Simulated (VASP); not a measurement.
# Mg3Zn2O5 in VASP: further runs, part 2 of 2

VASP 6.6.1. The steps go on from the part before.

## 4. Single point, PBE

INCAR

```
SYSTEM = Mg3Zn2O5
PREC = Accurate ; ENCUT = 520
EDIFF = 1E-6 ; ISMEAR = 0
SIGMA = 0.1 ; LREAL = .FALSE.
LASPH = .TRUE. ; NELM = 80
ALGO = Normal ; ISIF = 2
LWAVE = .FALSE. ; LCHARG = .FALSE.
GGA = PE ; NBANDS = 41
```

KPOINTS

```
Automatic mesh
0
G
  6 6 6
  0 0 0
```

POSCAR

```
Mg3Zn2O5
1.0
   -1.5183504157      2.1411430376      7.5655398886
    1.5183504157     -2.1411430376      7.5655398886
    1.5183504157      2.1411430376     -7.5655398886
Mg Zn O
3 2 5
Direct
    0.4004613827      0.4004613827      0.0000000000
    0.5995386173      0.5995386173      0.0000000000
    0.0000000000      0.0000000000      0.0000000000
    0.8003863782      0.8003863782      0.0000000000
    0.1996136218      0.1996136218      0.0000000000
    0.0975215885      0.5975215885      0.5000000000
    0.3024340028      0.8024340028      0.5000000000
    0.5000000000      0.0000000000      0.5000000000
    0.6975659972      0.1975659972      0.5000000000
    0.9024784115      0.4024784115      0.5000000000
```

Command:

```
$ cat potpaw_PBE.64/Mg/POTCAR potpaw_PBE.64/Zn/POTCAR potpaw_PBE.64/O/POTCAR > POTCAR
$ mpirun -np 1 vasp_std > vasp.out
```

It took 9.5 min on 1 thread of Intel Xeon Platinum 8259CL at 2.50GHz (Skylake/Cascade Lake), shared host; peak memory 0.54 GiB.

The run converged. Its results:

```yaml
Free_energy: -53.0222 eV
Pressure: 0.0 GPa
Largest_force: 0.072 eV/Å
Band_gap_on_the_k_mesh: 2.50 eV (least direct gap 2.77 eV)
```

Forces in eV/Å, atoms in the order of the input:
```
Mg   0.000  0.000 -0.005
Mg   0.000  0.000  0.005
Mg   0.000  0.000  0.000
Zn   0.000  0.000 -0.002
Zn   0.000  0.000  0.002
O    0.000  0.000 -0.072
O    0.000  0.000  0.055
O    0.000  0.000  0.000
O    0.000  0.000 -0.055
O    0.000  0.000  0.072
```

Stress tensor (GPa, compression positive):
```
-0.13  0.00  0.00
 0.00 -0.05  0.00
 0.00  0.00  0.06
```

Levels at points of the mesh, in eV from the valence-band top:
| k point | band 26 | band 27 | band 28 | band 29 | band 30 | band 31 | band 32 | band 33 | band 34 | band 35 |
| --- | --- | --- | --- | --- | --- | --- | --- | --- | --- | --- |
| (0.00, 0.00, 0.00) | -0.69 | -0.64 | -0.61 | -0.42 | -0.27 | 2.50 | 5.85 | 6.87 | 7.74 | 8.76 |
| (0.50, 0.00, 0.00) | -1.06 | -0.40 | -0.37 | -0.15 | -0.09 | 5.89 | 5.93 | 6.54 | 6.66 | 7.42 |
| (0.00, 0.50, 0.00) | -1.92 | -1.75 | -1.62 | -0.71 | -0.50 | 5.77 | 5.99 | 8.43 | 8.62 | 9.34 |
| (0.50, 0.50, 0.00) | -1.27 | -1.02 | -0.33 | -0.23 | -0.17 | 6.45 | 7.33 | 8.01 | 8.10 | 8.48 |
| (0.50, 0.50, 0.50) | -1.13 | -0.89 | -0.67 | -0.57 | -0.15 | 3.65 | 4.64 | 6.47 | 8.79 | 9.09 |

## 5. Single point, PBE

This run uses another cell than the first one, of 12.56 Å³/atom.

INCAR

```
SYSTEM = Mg3Zn2O5
  ALGO = Normal
  EDIFF = 1E-7
  ENCUT = 520
  GGA = PE
  ISIF = 2
  ISMEAR = 0
  LASPH = .True.
  LCHARG = .True.
  LELF = .True.
  LREAL = .False.
  LVHAR = .True.
  LWAVE = .False.
  NBANDS = 41
  NELM = 60
  PREC = Accurate
  SIGMA = 0.1
```

KPOINTS

```
k-points
0
Gamma
  6 6 6
  0 0 0
```

POSCAR

```
Mg3Zn2O5
1.0
   -1.6437831000      2.3246603500      8.2189154800
    1.6437831000     -2.3246603500      8.2189154800
    1.6437831000      2.3246603500     -8.2189154800
Mg Zn O
3 2 5
Direct
    0.4000000000      0.4000000000      0.0000000000
    0.6000000000      0.6000000000      0.0000000000
    0.0000000000      0.0000000000      0.0000000000
    0.8000000000      0.8000000000      0.0000000000
    0.2000000000      0.2000000000      0.0000000000
    0.1000000000      0.6000000000      0.5000000000
    0.3000000000      0.8000000000      0.5000000000
    0.5000000000      0.0000000000      0.5000000000
    0.7000000000      0.2000000000      0.5000000000
    0.9000000000      0.4000000000      0.5000000000
```

Command:

```
$ cat potpaw_PBE.64/Mg/POTCAR potpaw_PBE.64/Zn/POTCAR potpaw_PBE.64/O/POTCAR > POTCAR
$ mpirun -np 1 vasp_std > vasp.out
```

It took 18 min on 1 thread of Intel Xeon Platinum 8259CL at 2.50GHz (Skylake/Cascade Lake), shared host; peak memory 0.78 GiB.

The run converged. Its results:

```
Free energy            : -50.6262 eV
Pressure               : -22.7 GPa
Largest force          : 0.310 eV/Å
Band gap on the k mesh : 1.21 eV (least direct gap 1.30 eV)
```

Forces on the atoms (eV/Å):
```
Mg   0.000  0.000 -0.202
Mg   0.000  0.000  0.202
Mg   0.000  0.000  0.000
Zn   0.000  0.000 -0.125
Zn   0.000  0.000  0.125
O    0.000  0.000 -0.310
O    0.000  0.000  0.196
O    0.000  0.000  0.000
O    0.000  0.000 -0.196
O    0.000  0.000  0.310
```

Stress tensor (GPa, compression positive):
```
-22.36   0.00   0.00
  0.00 -22.72   0.00
  0.00   0.00 -23.07
```

Levels at points of the mesh, in eV from the valence-band top:
| k point | band 28 | band 29 | band 30 | band 31 | band 32 | band 33 |
| --- | --- | --- | --- | --- | --- | --- |
| (0.00, 0.00, 0.00) | -0.30 | -0.21 | -0.09 | 1.21 | 4.51 | 5.16 |
| (0.50, 0.00, 0.00) | -0.17 | -0.12 | -0.12 | 4.45 | 4.59 | 5.50 |
| (0.00, 0.50, 0.00) | -1.19 | -0.48 | -0.35 | 4.46 | 4.66 | 6.80 |
| (0.50, 0.50, 0.00) | -0.22 | -0.16 | -0.11 | 5.63 | 6.24 | 6.33 |
| (0.50, 0.50, 0.50) | -0.44 | -0.23 | -0.03 | 2.52 | 3.15 | 4.90 |

Caveat: the cell stands under tension. A k mesh can miss the band edges.

## 6. Single point, PBE

INCAR

```
PREC = Accurate
ENCUT = 520
EDIFF = 1E-6
ISMEAR = 0
SIGMA = 0.02
LREAL = F
LASPH = T
NELM = 60
ALGO = Normal
ISIF = 2
LWAVE = F
LCHARG = F
GGA = PE
NBANDS = 41
```

KPOINTS

```
regular mesh
0
Gamma
  10 10 10
```

POSCAR

```
Mg3Zn2O5
1.0
   -1.5178356735      2.1409446875      7.5693468779
    1.5178356735     -2.1409446875      7.5693468779
    1.5178356735      2.1409446875     -7.5693468779
Mg Zn O
3 2 5
Direct
    0.4004241398      0.4004241398      0.0000000000
    0.5995758602      0.5995758602      0.0000000000
    0.0000000000      0.0000000000      0.0000000000
    0.8003926218      0.8003926218      0.0000000000
    0.1996073782      0.1996073782      0.0000000000
    0.0974654779      0.5974654779      0.5000000000
    0.3024075640      0.8024075640      0.5000000000
    0.5000000000      0.0000000000      0.5000000000
    0.6975924360      0.1975924360      0.5000000000
    0.9025345221      0.4025345221      0.5000000000
```

Potentials or basis: VASP PAW PBE potentials, release 64 (Mg, Zn, O).

Command:

```
$ cat potpaw_PBE.64/Mg/POTCAR potpaw_PBE.64/Zn/POTCAR potpaw_PBE.64/O/POTCAR > POTCAR
$ mpirun -np 1 vasp_std > vasp.out
```

Run time: 40 min. Hardware: 1 thread of Intel Xeon 8259CL, shared host; peak memory 0.88 GiB.

It converged, with:

- Free energy: -53.0229 eV
- Pressure: -0.1 GPa
- Largest force: 0.059 eV/Å
- Band gap on the k mesh: 2.49 eV (least direct gap 2.77 eV)

Forces on the atoms (eV/Å):
```
Mg   0.000  0.000  0.007
Mg   0.000  0.000 -0.007
Mg   0.000  0.000  0.000
Zn   0.000  0.000  0.003
Zn   0.000  0.000 -0.003
O    0.000  0.000 -0.059
O    0.000  0.000  0.056
O    0.000  0.000  0.000
O    0.000  0.000 -0.056
O    0.000  0.000  0.059
```

Levels at points of the mesh, in eV from the valence-band top:
```tsv
k point	band 28	band 29	band 30	band 31	band 32	band 33
(0.00, 0.00, 0.00)	-0.62	-0.43	-0.28	2.49	5.84	6.86
(0.50, 0.00, 0.00)	-0.38	-0.16	-0.10	5.88	5.92	6.53
(0.00, 0.50, 0.00)	-1.62	-0.73	-0.52	5.76	5.97	8.41
(0.50, 0.50, 0.00)	-0.35	-0.24	-0.18	6.44	7.31	7.99
(0.50, 0.50, 0.50)	-0.68	-0.58	-0.16	3.64	4.63	6.45
```

## 7. Overview

| cell | k mesh | smearing | gap on the mesh (eV) | pressure (GPa) | largest force (eV/Å) |
| --- | --- | --- | --- | --- | --- |
| a = 3.036, b = 4.282, c = 8.011 Å, angles 105.5, 100.9, 90.0°, 10 atoms, atomic positions A | 4 × 4 × 4 | gaussian 0.1 eV | 2.53 | -0.1 | 0.06 |
| a = 3.037, b = 4.281, c = 8.015 Å, angles 105.6, 101.0, 90.0°, 10 atoms, atomic positions B | 4 × 4 × 4 | gaussian 0.1 eV | 2.53 | -0.1 | 0.06 |
| a = 8.008 Å, angles 158.1, 149.0, 38.3°, 10 atoms, atomic positions C | 6 × 6 × 6 | gaussian 0.1 eV | 2.50 | 0.0 | 0.07 |
| a = 8.698 Å, angles 158.2, 149.0, 38.2°, 10 atoms, atomic positions D | 6 × 6 × 6 | gaussian 0.1 eV | 1.21 | -22.7 | 0.31 |
| a = 8.011 Å, angles 158.2, 149.0, 38.2°, 10 atoms, atomic positions A | 10 × 10 × 10 | gaussian 0.02 eV | 2.49 | -0.1 | 0.06 |

Alike in all rows: task single point; level PBE; potentials or basis VASP PAW PBE potentials, release 64 (Mg, Zn, O); no spin polarisation; cutoff (eV) 520.

Caveats: some runs use coarse meshes; the cell stands under tension (at least some runs).

Total energies depend on the potentials used, so only differences within one code and one set of settings carry meaning.
